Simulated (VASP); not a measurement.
# Si30C (a cell with a defect) in VASP: notebook, part 2 of 2

VASP 6.6.1.

## (3) Relaxation of the atoms, PBE (atoms taken out)

File INCAR:

```
SYSTEM = Si30C
PREC = Accurate
ENCUT = 520
EDIFF = 1E-7
ISMEAR = 0
SIGMA = 0.02
LREAL = Auto
LASPH = .TRUE.
NELM = 60
ALGO = Normal
ISIF = 2
LWAVE = .FALSE.
LCHARG = .FALSE.
GGA = PE
IBRION = 2
NSW = 80
EDIFFG = -0.02
KPAR = 2
```

File KPOINTS:

```
Automatic mesh
0
Gamma
  2 2 2
  0.5 0.5 0.5
```

File POSCAR:

```
Si30C
1.0
   -5.7769209609      3.3353068718      6.3650226989
    5.7769209609     -3.3353068718      6.3650226989
    3.8512806405      6.6706137437     -6.3650226989
C Si
1 30
Direct
    0.1352011968     -0.1981321366      0.0000000000
    0.7397988032      0.5731321366      0.2500000000
    0.1147988032      0.4481321366      0.5000000000
    0.6147988032      0.9481321366      0.5000000000
    0.4897988032      0.3231321366      0.7500000000
    0.9897988032      0.8231321366      0.7500000000
    0.8647988032      0.1981321366      0.0000000000
    0.3647988032      0.6981321366      1.0000000000
    0.3231321366      0.4897988032      0.2500000000
    0.8231321366      0.9897988032      0.2500000000
    0.1981321366      0.8647988032      0.5000000000
    0.6981321366      0.3647988032      0.5000000000
    0.5731321366      0.7397988032      0.7500000000
    0.0731321366      0.2397988032      0.7500000000
    0.9481321366      0.6147988032      1.0000000000
    0.4481321366      0.1147988032      0.0000000000
    0.4268678634      0.2602011968      0.2500000000
    0.9268678634      0.7602011968      0.2500000000
    0.3018678634      0.6352011968      0.5000000000
    0.8018678634      0.1352011968      0.5000000000
    0.6768678634      0.5102011968      0.7500000000
    0.1768678634      0.0102011968      0.7500000000
    0.0518678634      0.3852011968      0.0000000000
    0.5518678634      0.8852011968      1.0000000000
    0.5102011968      0.6768678634      0.2500000000
    0.0102011968      0.1768678634      0.2500000000
    0.3852011968      0.0518678634      0.5000000000
    0.8852011968      0.5518678634      0.5000000000
    0.7602011968      0.9268678634      0.7500000000
    0.2602011968      0.4268678634      0.7500000000
    0.6352011968      0.3018678634      0.0000000000
```

Potentials or basis: VASP PAW PBE potentials, release 64 (C, Si).

Launch:

```
$ cat potpaw_PBE.64/C/POTCAR potpaw_PBE.64/Si/POTCAR > POTCAR
$ mpirun -np 4 vasp_std > vasp.out
```

OUTCAR:

```text
SYSTEM = Si30C
   PREC = Accurate
   ENCUT = 520
   EDIFF = 1E-7
   ISMEAR = 0
   LREAL = Auto
   LASPH = .TRUE.
   NELM = 60
   ISIF = 2
   GGA = PE
   IBRION = 2
   NSW = 80
   EDIFFG = -0.02

 ion  position               nearest neighbor table
   1  0.135  0.802  0.000-   8 2.36   6 2.36  15 2.38
   2  0.740  0.573  0.250-  25 2.36  31 2.36  28 2.36  18 2.38
   3  0.115  0.448  0.500-  28 2.36  26 2.36  30 2.36  19 2.38
   4  0.615  0.948  0.500-  27 2.36  25 2.36  29 2.36  20 2.38
   5  0.490  0.323  0.750-  30 2.36  27 2.36  31 2.36  21 2.38
   6  0.990  0.823  0.750-  29 2.36  28 2.36   1 2.36  22 2.38
   7  0.865  0.198  0.000-  31 2.36  29 2.36  26 2.36  23 2.38
   8  0.365  0.698  0.000-   1 2.36  30 2.36  25 2.36  24 2.38
   9  0.323  0.490  0.250-  17 2.36  19 2.36  23 2.36  25 2.38
  10  0.823  0.990  0.250-  18 2.36  20 2.36  24 2.36  26 2.38
  11  0.198  0.865  0.500-  19 2.36  22 2.36  18 2.36  27 2.38
  12  0.698  0.365  0.500-  20 2.36  21 2.36  17 2.36  28 2.38
  13  0.573  0.740  0.750-  21 2.36  24 2.36  19 2.36  29 2.38
  14  0.073  0.240  0.750-  22 2.36  23 2.36  20 2.36  30 2.38
  15  0.948  0.615  0.000-  23 2.36  18 2.36  21 2.36   1 2.38
  16  0.448  0.115  0.000-  24 2.36  17 2.36  22 2.36  31 2.38
  17  0.427  0.260  0.250-   9 2.36  16 2.36  12 2.36
  18  0.927  0.760  0.250-  10 2.36  15 2.36  11 2.36   2 2.38
  19  0.302  0.635  0.500-  11 2.36   9 2.36  13 2.36   3 2.38
  20  0.802  0.135  0.500-  12 2.36  10 2.36  14 2.36   4 2.38
  21  0.677  0.510  0.750-  13 2.36  12 2.36  15 2.36   5 2.38
  22  0.177  0.010  0.750-  14 2.36  11 2.36  16 2.36   6 2.38
[... 430 lines left out ...]

 number of electron     124.0000000 magnetization

------------------------ aborting loop because EDIFF is reached ----------------------------------------
[... 125 lines left out ...]
--------------------------------------- Ionic step       29  -------------------------------------------

 number of electron     124.0000000 magnetization

 Free energy of the ion-electron system (eV)
  ---------------------------------------------------
  ext. energy  EPLUGINS =         0.00000000
  ---------------------------------------------------
  free energy    TOTEN  =      -166.72929182 eV

  energy without entropy =     -166.72928359  energy(sigma->0) =     -166.72928770

 E-fermi :   5.2582     XC(G=0):  -9.1551

 val. band max:        5.2070498977   @ k =  -0.2500  -0.2500   0.2500
 cond. band min:       5.3092717420   @ k =  -0.2500   0.2500  -0.2500
 fundamental gap:      0.1022218442
 Fermi energy:         5.2581614655

 k-point     1 :       0.2500    0.2500    0.2500
  band No.  band energies     occupation
      1      -7.0482      2.00000
      2      -5.7953      2.00000
      3      -5.7573      2.00000
      4      -5.6306      2.00000
      5      -5.0609      2.00000
      6      -4.4437      2.00000
[... 297 lines left out ...]
     73       7.5639      0.00000
     74       7.6217      0.00000
 [bands above 74 left out]

------------------------ aborting loop because EDIFF is reached ----------------------------------------

  FORCE on cell =-STRESS in cart. coord.  units (eV):
  Direction    XX          YY          ZZ          XY          YZ          ZX
  --------------------------------------------------------------------------------------
  -------------------------------------------------------------------------------------
  Total       -9.4897907    -12.7538705    -17.5563224      5.0657741      2.5458365      3.2400753
  in kB      -23.2453616    -31.2407662    -43.0044326     12.4086774      6.2360585      7.9366051
  external PRESSURE =     -32.4968535 kB  Pullay stress =       0.0000000 kB
[... 46 lines left out ...]
  FREE ENERGIE OF THE ION-ELECTRON SYSTEM (eV)
  ---------------------------------------------------
  free  energy   TOTEN  =      -166.7292918170 eV

  energy  without entropy=     -166.7292835901  energy(sigma->0) =     -166.72928770

 reached required accuracy - stopping structural energy minimisation
```

OSZICAR:

```text
N       E                     dE             d eps       ncg     rms          rms(c)
DAV:   1     0.346759377594E+03    0.34676E+03   -0.47399E+04   624   0.131E+03
DAV:   2    -0.130233914222E+03   -0.47699E+03   -0.45658E+03   760   0.188E+02
DAV:   3    -0.166123688469E+03   -0.35890E+02   -0.35072E+02   776   0.452E+01
[... 304 lines left out ...]
DAV:   2    -0.166729298702E+03   -0.59080E-04   -0.70404E-04   768   0.773E-02    0.210E-02
DAV:   3    -0.166729293197E+03    0.55048E-05   -0.24991E-05   728   0.161E-02    0.131E-02
DAV:   4    -0.166729291670E+03    0.15273E-05   -0.97293E-06   768   0.864E-03    0.439E-03
DAV:   5    -0.166729291828E+03   -0.15850E-06   -0.21440E-06   744   0.397E-03    0.236E-03
DAV:   6    -0.166729291817E+03    0.11033E-07   -0.19520E-07   424   0.126E-03
  29 F= -.16672929E+03 E0= -.16672929E+03  d E =-.270867E-03
```

CONTCAR:

```text
Si30C
   1.00000000000000
    -5.7769209609000001    3.3353068717999999    6.3650226988999998
     5.7769209609000001   -3.3353068717999999    6.3650226988999998
     3.8512806405000002    6.6706137436999997   -6.3650226988999998
  C               Si
     1    30
Direct
     0.1121365577564995    0.7430931341736853    0.9433023582812141
     0.7401830761502191    0.5819154515169004    0.2435309657037790
     0.1165783377514839    0.4511147715299763    0.5014350849125397
     0.6196727247676865    0.9471607966842461    0.5026909287276479
     0.4979227160647223    0.3332528202620257    0.7577690572782352
     0.0073499260385948    0.8069090256028773    0.7774958659099163
[... 23 lines left out ...]
     0.2609054852902533    0.4285469210055104    0.7532649226039220
     0.6345970083627792    0.3001424178878314    0.0053544316151462

  0.00000000E+00  0.00000000E+00  0.00000000E+00
  0.00000000E+00  0.00000000E+00  0.00000000E+00
  0.00000000E+00  0.00000000E+00  0.00000000E+00
  0.00000000E+00  0.00000000E+00  0.00000000E+00
  0.00000000E+00  0.00000000E+00  0.00000000E+00
  0.00000000E+00  0.00000000E+00  0.00000000E+00
[... 23 lines left out ...]
  0.00000000E+00  0.00000000E+00  0.00000000E+00
  0.00000000E+00  0.00000000E+00  0.00000000E+00
```

Wall time 20 min (4 MPI ranks of Intel Xeon 6975P-C (Granite Rapids), shared host); peak memory 0.53 GiB.

Results:

```yaml
Free_energy: -166.7293 eV
Energy_gained_by_relaxing: 83.7 meV/atom
Ionic_steps: 29
Pressure_after_relaxing: -3.2 GPa
Largest_force_after_relaxing: 0.015 eV/Å
Band_gap_on_the_k_mesh: 0.10 eV
```

Forces on the atoms (eV/Å):
```
C    0.006  0.000  0.014
Si   0.007  0.003  0.000
Si   0.004 -0.004 -0.006
Si  -0.003 -0.004 -0.013
Si  -0.005 -0.010  0.001
Si   0.006  0.003 -0.002
Si   0.000  0.000  0.006
Si  -0.003  0.009 -0.006
Si  -0.004  0.001 -0.004
Si   0.001 -0.010  0.007
Si   0.000  0.009  0.009
Si  -0.003  0.003  0.008
Si  -0.002  0.000 -0.001
Si  -0.004 -0.007  0.001
Si   0.010  0.004  0.010
Si   0.000  0.001 -0.001
Si   0.003 -0.003 -0.003
Si   0.006  0.011 -0.003
Si  -0.003 -0.004 -0.002
Si  -0.005  0.000 -0.002
Si  -0.003 -0.005  0.002
Si   0.006 -0.005  0.001
Si  -0.007 -0.001  0.003
Si  -0.006  0.001 -0.003
Si   0.003  0.010 -0.005
Si   0.001 -0.005 -0.004
Si  -0.001  0.006 -0.005
Si  -0.003  0.000 -0.003
Si  -0.003  0.002 -0.004
Si  -0.001 -0.005  0.002
Si   0.005  0.001  0.003
```

The path:
| step | energy change (eV) | largest force (eV/Å) | pressure (GPa) |
| --- | --- | --- | --- |
| 1 | 0.0000 | 2.4922 | -2.23 |
| 2 | -0.9600 | 2.1395 | -2.77 |
| 3 | -1.8686 | 2.2867 | -2.84 |
| 4 | -2.0215 | 1.2500 | -3.22 |
| 5 | -2.1048 | 0.9652 | -3.18 |
| 6 | -2.1086 | 0.9152 | -3.16 |
| 7 | -2.3791 | 0.7899 | -3.21 |
| 8 | -2.3849 | 0.9227 | -3.20 |
| 9 | -2.4909 | 0.3461 | -3.36 |
| 10 | -2.4922 | 0.2684 | -3.35 |
| 11 | -2.5296 | 0.2102 | -3.35 |
| 12 | -2.5422 | 0.2087 | -3.33 |
| 13 | -2.5673 | 0.1317 | -3.27 |
| 14 | -2.5699 | 0.2416 | -3.23 |
| 15 | -2.5814 | 0.1972 | -3.20 |
| 16 | -2.5816 | 0.1518 | -3.21 |
| 17 | -2.5851 | 0.1259 | -3.20 |
| 18 | -2.5855 | 0.0750 | -3.20 |
| 19 | -2.5875 | 0.0752 | -3.19 |
| 20 | -2.5877 | 0.0759 | -3.19 |
| 21 | -2.5894 | 0.0730 | -3.19 |
| 22 | -2.5910 | 0.0928 | -3.20 |
| 23 | -2.5925 | 0.0539 | -3.21 |
| 24 | -2.5934 | 0.0858 | -3.22 |
| 25 | -2.5945 | 0.0269 | -3.23 |
| 26 | -2.5948 | 0.0378 | -3.24 |
| 27 | -2.5952 | 0.0206 | -3.24 |
| 28 | -2.5953 | 0.0258 | -3.24 |
| 29 | -2.5956 | 0.0152 | -3.25 |

Final structure:
```yaml
crystal:
  lattice:
    - [-5.77692, 3.33531, 6.36502]
    - [5.77692, -3.33531, 6.36502]
    - [3.85128, 6.67061, -6.36502]
  atoms:
    - { symbol: C, position: [0.11214, 0.74309, 0.94330] }
    - { symbol: Si, position: [0.74018, 0.58192, 0.24353] }
    - { symbol: Si, position: [0.11658, 0.45111, 0.50144] }
    - { symbol: Si, position: [0.61967, 0.94716, 0.50269] }
    - { symbol: Si, position: [0.49792, 0.33325, 0.75777] }
    - { symbol: Si, position: [0.00735, 0.80691, 0.77750] }
    - { symbol: Si, position: [0.86990, 0.20219, 0.00146] }
    - { symbol: Si, position: [0.32405, 0.70304, 0.99017] }
    - { symbol: Si, position: [0.32487, 0.48633, 0.25188] }
    - { symbol: Si, position: [0.82218, 0.99157, 0.24699] }
    - { symbol: Si, position: [0.20078, 0.87288, 0.50251] }
    - { symbol: Si, position: [0.69311, 0.36297, 0.49743] }
    - { symbol: Si, position: [0.57067, 0.74360, 0.75425] }
    - { symbol: Si, position: [0.07550, 0.23471, 0.75197] }
    - { symbol: Si, position: [0.97534, 0.63296, 0.98684] }
    - { symbol: Si, position: [0.44402, 0.11727, 0.01042] }
    - { symbol: Si, position: [0.41254, 0.25007, 0.25928] }
    - { symbol: Si, position: [0.93621, 0.76394, 0.23909] }
    - { symbol: Si, position: [0.30223, 0.64031, 0.49988] }
    - { symbol: Si, position: [0.80548, 0.13634, 0.50203] }
    - { symbol: Si, position: [0.68702, 0.51937, 0.75650] }
    - { symbol: Si, position: [0.17518, 0.00141, 0.75531] }
    - { symbol: Si, position: [0.05490, 0.39344, 0.00083] }
    - { symbol: Si, position: [0.53974, 0.88236, 0.00110] }
    - { symbol: Si, position: [0.49922, 0.67912, 0.24174] }
    - { symbol: Si, position: [0.01207, 0.18281, 0.25201] }
    - { symbol: Si, position: [0.39657, 0.06399, 0.51147] }
    - { symbol: Si, position: [0.87885, 0.55091, 0.49367] }
    - { symbol: Si, position: [0.77043, 0.92315, 0.75834] }
    - { symbol: Si, position: [0.26091, 0.42855, 0.75326] }
    - { symbol: Si, position: [0.63460, 0.30014, 0.00535] }
```

Caveat: the cell differs from its parent crystal (atoms taken out).
